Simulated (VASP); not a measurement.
The system is Mg2CdS3.

```xyz
6
Lattice="4.3691 0.0000 0.0000 -2.1846 3.7838 0.0000 0.0000 0.0000 9.3719" Properties=species:S:1:pos:R:3 pbc="T T T"
Mg    0.0000    2.5225    0.0000
Mg    2.1846    1.2613    0.0000
Cd    0.0000    0.0000    4.6860
S     0.0000    0.0000    7.4005
S     0.0000    0.0000    1.9714
S     0.0000    0.0000    0.0000
```

The cell was generated, and may not be a known phase.

| Quantity | Value |
| --- | --- |
| Program | VASP 6.6.1 |
| Task | relaxation of cell and atoms |
| Functional | PBE |
| Potentials or basis | VASP PAW PBE potentials, release 64 (Mg, Cd, S) |
| Cutoff | 600 eV |
| k mesh | 3 × 3 × 2 |
| Occupations | gaussian, width 0.15 eV |
| Spin | no spin polarisation |

At the start: pressure 11.3 GPa; volume 25.82 Å³/atom.

Q: Where does the relaxation end?

A: Over 10 steps the energy falls by 414.2 meV/atom and the volume is 32.08 Å³/atom (+24.2 %); space group P6/mmm (No. 191, to 0.1 Å) before and after.

Step by step:
```
step  energy change (eV)  largest force (eV/Å)  pressure (GPa)  volume (Å³)
   1              0.0000                6.1801           11.34       154.93
   2             -1.2858                0.0240           -1.62       198.82
   3             -1.7650                0.6230            1.24       178.40
   4             -1.7659                0.6643            1.37       177.83
   5             -2.2497                0.8388           -0.10       188.38
   6             -2.3765                0.8332           -0.87       199.40
   7             -2.3808                0.8576           -0.79       197.48
   8             -2.4581                0.4005           -0.46       195.05
   9             -2.4728                0.0255           -0.11       193.45
  10             -2.4850                0.0023           -0.20       192.49
```

Final structure:
```yaml
crystal:
  lattice:
    - [4.78767, 0.00000, 0.00000]
    - [-2.39384, 4.14625, 0.00000]
    - [0.00000, 0.00000, 9.69695]
  atoms:
    - { symbol: Mg, position: [0.33333, 0.66667, 0.00000] }
    - { symbol: Mg, position: [0.66667, 0.33333, 0.00000] }
    - { symbol: Cd, position: [0.00000, 0.00000, 0.50000] }
    - { symbol: S, position: [0.00000, 0.00000, 0.74921] }
    - { symbol: S, position: [0.00000, 0.00000, 0.25079] }
    - { symbol: S, position: [0.00000, 0.00000, 0.00000] }
```

Caveat: the k points lie up to 0.51 Å⁻¹ apart in the final cell, too coarse for converged energies and pressures of a metal; the volume moved by over 15 % at a fixed basis, so the end points are rough.

The PBE cell relaxation behind this (6 atoms in its input) needed 4.8 min on one MPI rank of Intel Xeon 8481C. The command was `mpirun -np 1 vasp_std > vasp.out`. The host was shared, so the time is rough.
